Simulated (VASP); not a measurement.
Crystal: CdS.

```xyz
2
Lattice="0.0000 2.7532 2.7532 2.7532 0.0000 2.7532 2.7532 2.7532 0.0000" Properties=species:S:1:pos:R:3 pbc="T T T"
Cd    0.0000    0.0000    0.0000
S     2.7532    2.7532    2.7532
```

| Quantity | Value |
| --- | --- |
| Program | VASP 6.6.1 |
| Task | relaxation of cell and atoms |
| Functional | PBEsol |
| Dispersion | D4 |
| Potentials or basis | VASP PAW PBE potentials, release 64 (Cd_sv_GW, S) |
| Cutoff | 540 eV |
| k mesh | 8 × 8 × 8 |
| Occupations | fermi-dirac, width 0.05 eV |
| Spin | no spin polarisation |

At the start: pressure -7.1 GPa; volume 20.87 Å³/atom.

Question: How do energy, volume and symmetry change on relaxing?

Answer: Over 3 steps the energy falls by 42.8 meV/atom and the volume is 19.09 Å³/atom (-8.5 %); space group Fm-3m (No. 225, to 0.05 Å).

The path:
```
step  energy change (eV)  largest force (eV/Å)  pressure (GPa)  volume (Å³)
   1              0.0000                0.0000           -7.08        41.74
   2             -0.0587                0.0000            5.11        36.41
   3             -0.0856                0.0000           -0.01        38.18
```

Final structure:
```yaml
crystal:
  lattice:
    - [0.00000, 2.67268, 2.67268]
    - [2.67268, 0.00000, 2.67268]
    - [2.67268, 2.67268, 0.00000]
  atoms:
    - { symbol: Cd, position: [0.00000, 0.00000, 0.00000] }
    - { symbol: S, position: [0.50000, 0.50000, 0.50000] }
```

Caveat: the PAW data sets were made with another functional, which shifts forces and pressure a little; pairwise dispersion overbinds metals, which lowers pressure and volume.

Cost: the PBEsol+D4 cell relaxation behind this (2 atoms in its input) took 34 s (wall time) on one MPI rank of AMD EPYC 9R45 (Zen 5). Launch command: `mpirun -np 1 vasp_std > vasp.out`. The host was shared with other jobs, which can slow a run.
